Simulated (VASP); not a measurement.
# Bi (P6_3/mmc) in VASP: notebook, part 2 of 2

VASP 6.6.1.

## (3) Single point, PBEsol (33.76 Å³/atom)

This run uses another cell than the first one, of 33.76 Å³/atom.

Contents of INCAR:

```
SYSTEM = Bi
PREC = Accurate ; ENCUT = 520
EDIFF = 1E-6 ; ISMEAR = -1
SIGMA = 0.1 ; LREAL = .False.
LASPH = .True. ; NELM = 60
ALGO = Normal ; ISIF = 2
LWAVE = .False. ; LCHARG = .False.
GGA = PS ; NBANDS = 38
```

Contents of KPOINTS:

```
Automatic mesh
0
Gamma
  12 12 3
  0 0 0
```

Contents of POSCAR:

```
Bi
1.0
    3.6028526127      0.0000000000      0.0000000000
   -1.8014263064      3.1201618886      0.0000000000
    0.0000000000      0.0000000000     12.0136977919
Bi
4
Direct
    0.0000000000      1.0000000000      0.0000000000
    0.0000000000      1.0000000000      0.5000000000
    0.3333333333      0.6666666667      0.2500000000
    0.6666666667      0.3333333333      0.7500000000
```

Potentials or basis: VASP PAW PBE potentials, release 64 (Bi_d).

Started as:

```
$ cat potpaw_PBE.64/Bi_d/POTCAR > POTCAR
$ mpirun -np 1 vasp_std > vasp.out
```

OUTCAR:

```text
SYSTEM = Bi
   PREC = Accurate
   ENCUT = 520
   EDIFF = 1E-6
   ISMEAR = -1
   LREAL = .False.
   LASPH = .True.
   NELM = 60
   ISIF = 2
   GGA = PS

 ion  position               nearest neighbor table
   1  0.000  0.000  0.000-   3 3.65   4 3.65   3 3.65   4 3.65   4 3.65   3 3.65
   2  0.000  0.000  0.500-   3 3.65   4 3.65   3 3.65   4 3.65   4 3.65   3 3.65
   3  0.333  0.667  0.250-   1 3.65   2 3.65   1 3.65   2 3.65   1 3.65   2 3.65
   4  0.667  0.333  0.750-   1 3.65   2 3.65   1 3.65   2 3.65   1 3.65   2 3.65

  LATTYP: Found a hexagonal cell.
 ALAT       =     3.6028526127
 C/A-ratio  =     3.3344960461

  Lattice vectors:

 A1 = (   3.6028526127,   0.0000000000,   0.0000000000)
 A2 = (  -1.8014263064,   3.1201618886,   0.0000000000)
 A3 = (   0.0000000000,   0.0000000000,  12.0136977919)

Analysis of symmetry for initial positions (statically):
=====================================================================
 Subroutine PRICEL returns:
 Original cell was already a primitive cell.

 Routine SETGRP: Setting up the symmetry group for a
 hexagonal supercell.

 Subroutine GETGRP returns: Found 24 space group operations
 (whereof 12 operations were pure point group operations)
 out of a pool of 24 trial point group operations.

The static configuration has the point symmetry D_3d.
 The point group associated with its full space group is D_6h.

Analysis of symmetry for dynamics (positions and initial velocities):
=====================================================================
 Subroutine PRICEL returns:
 Original cell was already a primitive cell.

 Routine SETGRP: Setting up the symmetry group for a
 hexagonal supercell.

 Subroutine GETGRP returns: Found 24 space group operations
 (whereof 12 operations were pure point group operations)
 out of a pool of 24 trial point group operations.

The dynamic configuration has the point symmetry D_3d.
 The point group associated with its full space group is D_6h.

 Subroutine INISYM returns: Found 24 space group operations
[... 121 lines left out ...]
     AMIX_MAG =   1.60;   BMIX_MAG =  1.00
  volume/ion in A,a.u.               =      33.76       227.84
  Fermi-wavevector in a.u.,A,eV,Ry     =   1.249180  2.360609 21.231232  1.560452
  Thomas-Fermi vector in A             =   2.383233
   LORBIT       =      0    0 simple, 1 ext, 2 COOP (PROOUT), +10 PAW based schemes
   GGA     = PS    functional components
   LHFCALC =     F    Hartree Fock is set to
   AEXX    =    0.0000 exact exchange contribution
   IVDW    =     0    specifies the selected vdW correction
   LEPSILON=     F    determine dielectric tensor
   LRPA    =     F    only Hartree local field effects (RPA)
 non-spin polarized calculation
  energy-cutoff  :      520.00
  volume of cell :      135.05
 maximum number of plane-waves:      3663
 NGX is ok and might be reduce to    28

 number of electron      60.0000018 magnetization

 Free energy of the ion-electron system (eV)
  ---------------------------------------------------
  ext. energy  EPLUGINS =         0.00000000
  ---------------------------------------------------
  free energy    TOTEN  =       -16.55741350 eV

  energy without entropy =      -16.46619000  energy(sigma->0) =      -16.51180175

 E-fermi :   6.8438     XC(G=0): -10.0580

 val. band max:        6.8406954252   @ k =   0.1667   0.1667   0.0000
 cond. band min:       6.8575934079   @ k =   0.4167   0.0000   0.0000
 fundamental gap:      0.0168979827
 Fermi energy:         6.8437551830

 k-point     1 :       0.0000    0.0000    0.0000
  band No.  band energies     occupation
      1     -16.1197      2.00000
      2     -16.1174      2.00000
      3     -16.1174      2.00000
      4     -16.1161      2.00000
      5     -16.1142      2.00000
      6     -16.1142      2.00000
[... 973 lines left out ...]
     37      12.1332      0.00000
     38      12.1867      0.00000

 [... further k-points ...]

------------------------ aborting loop because EDIFF is reached ----------------------------------------

  FORCE on cell =-STRESS in cart. coord.  units (eV):
  Direction    XX          YY          ZZ          XY          YZ          ZX
  --------------------------------------------------------------------------------------
  -------------------------------------------------------------------------------------
  Total       -4.6823701     -4.6823701     -4.1981836      0.0000000      0.0000000      0.0000000
  in kB      -55.5489677    -55.5489677    -49.8048558      0.0000000      0.0000000      0.0000000
  external PRESSURE =     -53.6342637 kB  Pullay stress =       0.0000000 kB

 VOLUME and BASIS-vectors are now :
 -----------------------------------------------------------------------------
  energy-cutoff  :      520.00
  volume of cell :      135.05
      direct lattice vectors                 reciprocal lattice vectors
     3.602852613  0.000000000  0.000000000     0.277557843  0.160248095  0.000000000
    -1.801426306  3.120161889  0.000000000     0.000000000  0.320496191  0.000000000
     0.000000000  0.000000000 12.013697792     0.000000000  0.000000000  0.083238318

 POSITION                                       TOTAL-FORCE (eV/Angst)
 -----------------------------------------------------------------------------------
      0.00000      0.00000      0.00000         0.000000      0.000000      0.000000
      0.00000      0.00000      6.00685         0.000000      0.000000      0.000000
     -0.00000      2.08011      3.00342         0.000000      0.000000      0.000000
      1.80143      1.04005      9.01027        -0.000000      0.000000     -0.000000
 -----------------------------------------------------------------------------------
    total drift:                                0.000000     -0.000000      0.000000

  FREE ENERGIE OF THE ION-ELECTRON SYSTEM (eV)
  ---------------------------------------------------
  free  energy   TOTEN  =       -16.5574134971 eV

  energy  without entropy=      -16.4661899988  energy(sigma->0) =      -16.51180175
```

Wall time 2.9 min (1 thread of Intel Xeon 6975P-C (Granite Rapids), shared host); peak memory 0.31 GiB.

Results:

* Free energy: -16.5574 eV
* Pressure: -5.4 GPa
* Band gap on the k mesh: zero (bands 30 and 31 overlap by 5.57 eV)

Levels at points of the mesh, in eV from the Fermi level:
```csv
k point,band 27,band 28,band 29,band 30,band 31,band 32,band 33,band 34
"(0.00, 0.00, 0.00)",-1.25,3.21,3.21,3.80,3.80,3.82,3.82,4.21
"(0.50, 0.00, 0.00)",-3.60,-3.20,-1.32,-0.67,0.49,1.31,1.50,1.51
```

Caveat: the cell stands under tension; the PAW data sets were made with another functional, which shifts forces and pressure a little; spin-orbit coupling is left out, which moves the levels of the heavy elements.

## (4) Single point, PBEsol

This run uses another cell than the first one, of 30.15 Å³/atom.

Contents of INCAR:

```
PREC     = Accurate       # precision mode
ENCUT    = 520            # plane-wave cutoff, eV
EDIFF    = 1E-7           # SCF threshold, eV
ISMEAR   = -1             # smearing method
SIGMA    = 0.1            # smearing width, eV
LREAL    = F              # projectors in reciprocal space
LASPH    = T              # aspherical terms in the spheres
NELM     = 60             # most SCF steps
ALGO     = Normal         # electronic algorithm
ISIF     = 2              # what is computed and relaxed
LWAVE    = F              # write WAVECAR
LCHARG   = T              # write CHGCAR
GGA      = PS             # functional
LELF     = T              # ELF
LVHAR    = T            
NBANDS   = 38             # bands
```

Contents of KPOINTS:

```
Automatic mesh
0
Gamma
  14 14 4
```

Contents of POSCAR:

```
Bi
1.0
    3.4692890757      0.0000000000      0.0000000000
   -1.7346445379      3.0044924726      0.0000000000
    0.0000000000      0.0000000000     11.5683307061
Bi
4
Direct
    0.0000000000      1.0000000000      0.0000000000
    0.0000000000      1.0000000000      0.5000000000
    0.3333333333      0.6666666667      0.2500000000
    0.6666666667      0.3333333333      0.7500000000
```

Started as:

```
$ cat potpaw_PBE.64/Bi_d/POTCAR > POTCAR
$ mpirun -np 1 vasp_std > vasp.out
```

Wall time 6.3 min (1 thread of Intel Xeon 6975P-C (Granite Rapids), shared host); peak memory 0.39 GiB.

Results (log left out):

```
Free energy            : -16.8096 eV
Pressure               : -0.1 GPa
Band gap on the k mesh : zero (bands 30 and 31 overlap by 6.43 eV)
```

Levels at points of the mesh, in eV from the Fermi level:
| k point | band 26 | band 27 | band 28 | band 29 | band 30 | band 31 | band 32 | band 33 | band 34 | band 35 |
| --- | --- | --- | --- | --- | --- | --- | --- | --- | --- | --- |
| (0.00, 0.00, 0.00) | -1.29 | -1.28 | 3.72 | 3.72 | 4.43 | 4.43 | 4.44 | 4.44 | 4.91 | 5.29 |
| (0.50, 0.00, 0.00) | -5.06 | -4.01 | -3.57 | -1.55 | -0.79 | 0.52 | 1.53 | 1.69 | 1.71 | 2.51 |
| (0.00, 0.00, 0.50) | -4.20 | 2.30 | 2.30 | 3.92 | 3.92 | 3.92 | 3.92 | 5.02 | 5.02 | 5.02 |
| (0.50, 0.00, 0.50) | -4.95 | -4.26 | -4.26 | -0.44 | -0.44 | 0.83 | 0.83 | 1.11 | 1.11 | 2.85 |

Caveat: the PAW data sets were made with another functional, which shifts forces and pressure a little; spin-orbit coupling is left out, which moves the levels of the heavy elements.

## (5) Summary

| cell | k mesh | gap on the mesh (eV) | pressure (GPa) |
| --- | --- | --- | --- |
| a = 3.559, b = 3.559, c = 11.869 Å, angles 90.0, 90.0, 120.0°, 4 atoms | 12 × 12 × 3 | none | -4.0 |
| a = 3.603, b = 3.603, c = 12.014 Å, angles 90.0, 90.0, 120.0°, 4 atoms | 12 × 12 × 3 | none | -5.4 |
| a = 3.469, b = 3.469, c = 11.568 Å, angles 90.0, 90.0, 120.0°, 4 atoms | 14 × 14 × 4 | none | -0.1 |

Alike in all rows: task single point; level PBEsol; potentials or basis VASP PAW PBE potentials, release 64 (Bi_d); no spin polarisation; cutoff (eV) 520; smearing fermi-dirac 0.1 eV.

Caveats: the PAW data sets were made with another functional, which shifts forces and pressure a little; spin-orbit coupling is left out, which moves the levels of the heavy elements; the cell stands under tension (at least some runs).

Total energies depend on the potentials used, so only differences within one code and one set of settings carry meaning.

The gap in the log of VASP goes by the Fermi energy; the results here count the filled bands.